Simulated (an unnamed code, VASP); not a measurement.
ZrC: VASP beside the unnamed code

File INCAR:

```
SYSTEM = ZrC
ALGO = Normal ; EDIFF = 1E-7
EDIFFG = -0.01 ; ENCUT = 600
GGA = PE ; GGA_COMPAT = .FALSE.
IBRION = 2 ; ISIF = 3
ISMEAR = -1 ; LASPH = .TRUE.
LCHARG = .FALSE. ; LREAL = .FALSE.
LWAVE = .FALSE. ; NELM = 120
NELMIN = 4 ; NSW = 60
PREC = Accurate ; SIGMA = 0.05
```

File KPOINTS:

```
k-points
0
G
  10 10 10
  0 0 0
```

File POSCAR:

```
ZrC
1.0
    0.0000000000      2.3650000000      2.3650000000
    2.3650000000      0.0000000000      2.3650000000
    2.3650000000      2.3650000000      0.0000000000
Zr C
1 1
Direct
    0.5000000000      0.5000000000      0.5000000000
    0.0000000000      0.0000000000      0.0000000000
```

The input input.yaml:

```yaml
crystal:
  lattice:
    - [0.0, 2.365, 2.365]
    - [2.365, 0.0, 2.365]
    - [2.365, 2.365, 0.0]
  atoms:
    - { symbol: Zr, position: [0.5, 0.5, 0.5] }
    - { symbol: C, position: [0.0, 0.0, 0.0] }
hamiltonian:
  xc: pbe
  pseudopotentials: { kind: paw }
kpoints:
  mp_grid: { grid: [10, 10, 10] }
scf:
  occupations: { method: fermi_dirac, width: 0.05 }
output:
  forces: true
  stress: true
  write_density: true
  write_potential: true
  elf: true
  volumetric_format: npy
relax:
  f_tol: 0.01
  max_steps: 40
  cell: { stress_tol: 0.05 }
```

Alike in both runs: task relaxation of cell and atoms; functional PBE; k mesh 10 × 10 × 10; occupations fermi-dirac, width 0.05 eV; no spin polarisation.

|  | VASP | unnamed code |
| --- | --- | --- |
| version | VASP 6.6.1 | unnamed code |
| potentials or method | VASP PAW PBE potentials, release 64 (Zr_sv, C) | unnamed-code PAW |
| plane-wave cutoff (eV) | 600 | 420 |
| valence electrons in the cell | 16 | 16 |

VASP gave:

- gap on the k mesh at the Fermi level, each at its own relaxed structure (eV): none
- relaxed volume (Å³/atom): 13.06
- relaxed length of the cell vector where the two differ most in proportion (Å): 3.330

Q: What did the unnamed code give for the same quantities?

A: gap on the k mesh at the Fermi level, each at its own relaxed structure (eV): none; relaxed volume (Å³/atom): 13.05; relaxed length of the cell vector where the two differ most in proportion (Å): 3.330.

A gap of «none» marks a metal or a gap that the smearing closes.

Noted on the unnamed code's run: the plane-wave basis is chosen anew once the cell has moved, so the energies of steps on either side of that aren't comparable.

Time and hardware:

- unnamed code: 2.6 s of wall time on 2 threads of an Arm Neoverse V2, started by `dft run input.yaml --threads 2 --pin off --max-ram 5120MiB --backend cpu --events-out ev --progress --plain --runs-dir out`.

Each time is that of a single run on a shared host, so it is rough. The unnamed code's time covers its whole relaxation, of 5 steps. The unnamed code was a development build.
